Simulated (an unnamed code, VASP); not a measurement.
# One calculation of BeGa3, two programs

```
CELL_PARAMETERS angstrom
4.15017 0.00000 0.00000
0.00000 4.15017 0.00000
0.00000 0.00000 3.67578
ATOMIC_POSITIONS crystal
Be 0.00000 0.00000 0.00000
Ga 0.00000 0.50000 0.50000
Ga 0.50000 0.00000 0.50000
Ga 0.50000 0.50000 0.00000
```

Alike in both runs: task relaxation of cell and atoms; functional PBE; k mesh 4 × 4 × 6; occupations gaussian, width 0.1 eV; no spin polarisation.

```csv
,VASP,unnamed code
version,VASP 6.6.1,unnamed code
potentials or method,"VASP PAW PBE potentials, release 64 (Be, Ga_d)","scalar-relativistic, plane waves, PAW"
plane-wave cutoff (eV),600,420
valence electrons in the cell,41,41
```

The unnamed code gave:

```
gap on the k mesh at the Fermi level, each at its own relaxed structure (eV)  : none
relaxed volume (Å³/atom)                                                      : 15.89
relaxed length of the cell vector where the two differ most in proportion (Å) : 3.728
```

Task: What did VASP give for the same quantities?

Result: gap on the k mesh at the Fermi level, each at its own relaxed structure (eV): none; relaxed volume (Å³/atom): 15.94; relaxed length of the cell vector where the two differ most in proportion (Å): 3.691.

A gap of «none» marks a metal or a gap that the smearing closes.

The k mesh is coarse, so the values compare programs but aren't converged.

Cost of the runs:

|  | VASP | unnamed code |
| --- | --- | --- |
| wall time | not given | 12 s |
| run on | 1 core | 1 thread |
| processor | Intel Xeon 6975P-C (Granite Rapids) | AMD EPYC 7B13 (Zen 3) |
| launch command | `mpirun -np 1 vasp_std > vasp.out` | `dft run input.yaml --threads 1 --pin off --max-ram 2560MiB --backend cpu --events-out ev --progress --plain --runs-dir out` |

Each run was timed once on a host shared with other jobs, which can slow it. The unnamed code's time covers its whole relaxation, of 7 steps. The unnamed code was a development build. These times show the scale of the cost.
